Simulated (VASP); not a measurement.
# Mg (Pm-3m) in VASP: a series of runs, part 2 of 2

VASP 6.6.1. The steps go on from the part before.

### 3 Single point, PBEsol (Ba replaced by Mg, lengths x 0.793, strained)

Contents of INCAR:

```
PREC     = Accurate       # precision mode
ENCUT    = 600            # plane-wave cutoff, eV
EDIFF    = 1E-6           # SCF threshold, eV
ISMEAR   = 0              # smearing method
SIGMA    = 0.1            # smearing width, eV
LREAL    = False          # projectors in reciprocal space
LASPH    = True           # aspherical terms in the spheres
NELM     = 120            # most SCF steps
ALGO     = Normal         # electronic algorithm
ISIF     = 2              # what is computed and relaxed
LWAVE    = False          # write WAVECAR
LCHARG   = True           # write CHGCAR
GGA      = PS             # functional
LELF     = True           # ELF
LVHAR    = True         
NBANDS   = 7              # bands
GGA_COMPAT= False
```

Contents of KPOINTS:

```
regular mesh
0
Gamma
  6 6 6
```

Contents of POSCAR:

```
Mg
1.0
    3.1765254337      0.0000000000      0.0000000000
    0.0000000000      3.1765254337      0.0000000000
    0.0000000000      0.0000000000      3.1765254337
Mg
1
Direct
    0.0000000000      0.0000000000      0.0000000000
```

Potentials or basis: VASP PAW PBE potentials, release 64 (Mg).

Started as:

```bash
$ cat potpaw_PBE.64/Mg/POTCAR > POTCAR
$ mpirun -np 1 vasp_std > vasp.out
```

OUTCAR:

```text
PREC = Accurate
   ENCUT = 600
   EDIFF = 1E-6
   ISMEAR = 0
   LREAL = False
   LASPH = True
   NELM = 120
   ISIF = 2
   GGA = PS

 ion  position               nearest neighbor table
   1  0.000  0.000  0.000-

  LATTYP: Found a simple cubic cell.
 ALAT       =     3.1765254337

  Lattice vectors:

 A1 = (   3.1765254337,   0.0000000000,   0.0000000000)
 A2 = (   0.0000000000,   3.1765254337,   0.0000000000)
 A3 = (   0.0000000000,   0.0000000000,   3.1765254337)

Analysis of symmetry for initial positions (statically):
=====================================================================
 Subroutine PRICEL returns:
 Original cell was already a primitive cell.

 Routine SETGRP: Setting up the symmetry group for a
 simple cubic supercell.

 Subroutine GETGRP returns: Found 48 space group operations
 (whereof 48 operations were pure point group operations)
 out of a pool of 48 trial point group operations.

The static configuration has the point symmetry O_h .

Analysis of symmetry for dynamics (positions and initial velocities):
=====================================================================
 Subroutine PRICEL returns:
 Original cell was already a primitive cell.

 Routine SETGRP: Setting up the symmetry group for a
 simple cubic supercell.

 Subroutine GETGRP returns: Found 48 space group operations
 (whereof 48 operations were pure point group operations)
 out of a pool of 48 trial point group operations.

The dynamic configuration has the point symmetry O_h .

 Subroutine INISYM returns: Found 48 space group operations
 (whereof 48 operations are pure point group operations),
 and found     1 'primitive' translations

----------------------------------------------------------------------------------------

                                     Primitive cell

  volume of cell :      32.0521

[... 100 lines left out ...]
     AMIX     =   0.40;   BMIX     =  1.00
     AMIX_MAG =   1.60;   BMIX_MAG =  1.00
  volume/ion in A,a.u.               =      32.05       216.30
  Fermi-wavevector in a.u.,A,eV,Ry     =   0.649331  1.227057  5.736626  0.421630
  Thomas-Fermi vector in A             =   1.718252
   LORBIT       =      0    0 simple, 1 ext, 2 COOP (PROOUT), +10 PAW based schemes
   GGA     = PS    functional components
   LHFCALC =     F    Hartree Fock is set to
   AEXX    =    0.0000 exact exchange contribution
   IVDW    =     0    specifies the selected vdW correction
   LEPSILON=     F    determine dielectric tensor
   LRPA    =     F    only Hartree local field effects (RPA)
 non-spin polarized calculation
 Gauss-broadening in eV      SIGMA  =   0.10
  energy-cutoff  :      600.00
  volume of cell :       32.05
 maximum number of plane-waves:      1108
 NGX is ok and might be reduce to    28

 number of electron       2.0000000 magnetization

 Free energy of the ion-electron system (eV)
  ---------------------------------------------------
  ext. energy  EPLUGINS =         0.00000000
  ---------------------------------------------------
  free energy    TOTEN  =        -1.27648082 eV

  energy without entropy =       -1.27066399  energy(sigma->0) =       -1.27357240

 E-fermi :   0.8725     XC(G=0):  -7.5074

 val. band max:        0.7873906856   @ k =   0.5000   0.3333   0.1667
 cond. band min:       0.9071782788   @ k =   0.5000   0.3333   0.0000
 fundamental gap:      0.1197875931
 Fermi energy:         0.8725143547

 k-point     1 :       0.0000    0.0000    0.0000
  band No.  band energies     occupation
      1      -4.5948      2.00000
      2       8.6283      0.00000
      3       8.6283      0.00000
      4       9.4948      0.00000
      5       9.4948      0.00000
      6       9.4948      0.00000
      7      13.3699      0.00000
[... 181 lines left out ...]
 k-point    20 :       0.5000    0.5000    0.5000
  band No.  band energies     occupation
      1       4.9929      0.00000
      2       4.9929      0.00000
      3       4.9929      0.00000
      4       6.4790      0.00000
      5       6.4790      0.00000
      6       6.4790      0.00000
      7       7.9004      0.00000

------------------------ aborting loop because EDIFF is reached ----------------------------------------

  FORCE on cell =-STRESS in cart. coord.  units (eV):
  Direction    XX          YY          ZZ          XY          YZ          ZX
  --------------------------------------------------------------------------------------
  -------------------------------------------------------------------------------------
  Total       -0.4629950     -0.4629950     -0.4629950      0.0000000      0.0000000     -0.0000000
  in kB      -23.1435439    -23.1435439    -23.1435439      0.0000000      0.0000000     -0.0000000
  external PRESSURE =     -23.1435439 kB  Pullay stress =       0.0000000 kB

 VOLUME and BASIS-vectors are now :
 -----------------------------------------------------------------------------
  energy-cutoff  :      600.00
  volume of cell :       32.05
      direct lattice vectors                 reciprocal lattice vectors
     3.176525434  0.000000000  0.000000000     0.314809379  0.000000000  0.000000000
     0.000000000  3.176525434  0.000000000     0.000000000  0.314809379  0.000000000
     0.000000000  0.000000000  3.176525434     0.000000000  0.000000000  0.314809379

 POSITION                                       TOTAL-FORCE (eV/Angst)
 -----------------------------------------------------------------------------------
      0.00000      0.00000      0.00000         0.000000      0.000000      0.000000
 -----------------------------------------------------------------------------------
    total drift:                               -0.000000     -0.000000      0.000000

  FREE ENERGIE OF THE ION-ELECTRON SYSTEM (eV)
  ---------------------------------------------------
  free  energy   TOTEN  =        -1.2764808204 eV

  energy  without entropy=       -1.2706639863  energy(sigma->0) =       -1.27357240
```

OSZICAR:

```text
N       E                     dE             d eps       ncg     rms          rms(c)
DAV:   1    -0.774096968779E+00   -0.77410E+00   -0.82742E+02   280   0.214E+02
DAV:   2    -0.128438426929E+01   -0.51029E+00   -0.50889E+00   357   0.920E+00
DAV:   3    -0.128728055295E+01   -0.28963E-02   -0.28952E-02   364   0.745E-01
DAV:   4    -0.128729346907E+01   -0.12916E-04   -0.12916E-04   427   0.369E-02
DAV:   5    -0.128729348523E+01   -0.16165E-07   -0.16266E-07   371   0.101E-03    0.520E-01
DAV:   6    -0.128135842375E+01    0.59351E-02   -0.12155E-03   336   0.130E-01    0.329E-01
DAV:   7    -0.127647635231E+01    0.48821E-02   -0.45729E-03   301   0.241E-01    0.210E-02
DAV:   8    -0.127648059413E+01   -0.42418E-05   -0.39769E-05   343   0.334E-02    0.506E-03
DAV:   9    -0.127648082042E+01   -0.22629E-06   -0.63353E-07   301   0.275E-03
   1 F= -.12764808E+01 E0= -.12735724E+01  d E =-.581683E-02
```

It took 5.4 s on 1 thread of Intel Xeon 8481C, shared host; peak memory 0.15 GiB.

Results:

```yaml
Free_energy: -1.2765 eV
Pressure: -2.3 GPa
Band_gap_on_the_k_mesh: zero (bands 1 and 2 overlap by 5.59 eV)
```

Levels at points of the mesh, in eV from the Fermi level:
| k point | band 1 | band 2 | band 3 | band 4 |
| --- | --- | --- | --- | --- |
| (0.00, 0.00, 0.00) | -5.47 | 7.76 | 7.76 | 8.62 |
| (0.50, 0.00, 0.00) | -2.12 | -1.47 | 9.91 | 11.48 |
| (0.50, 0.50, 0.00) | 1.36 | 1.36 | 1.65 | 2.90 |
| (0.50, 0.50, 0.50) | 4.12 | 4.12 | 4.12 | 5.61 |

Caveat: the cell differs from its parent crystal (Ba replaced by Mg, lengths x 0.793, strained); the PAW data sets were made with another functional, which shifts forces and pressure a little.

The gap in the log of VASP goes by the Fermi energy; the results here count the filled bands.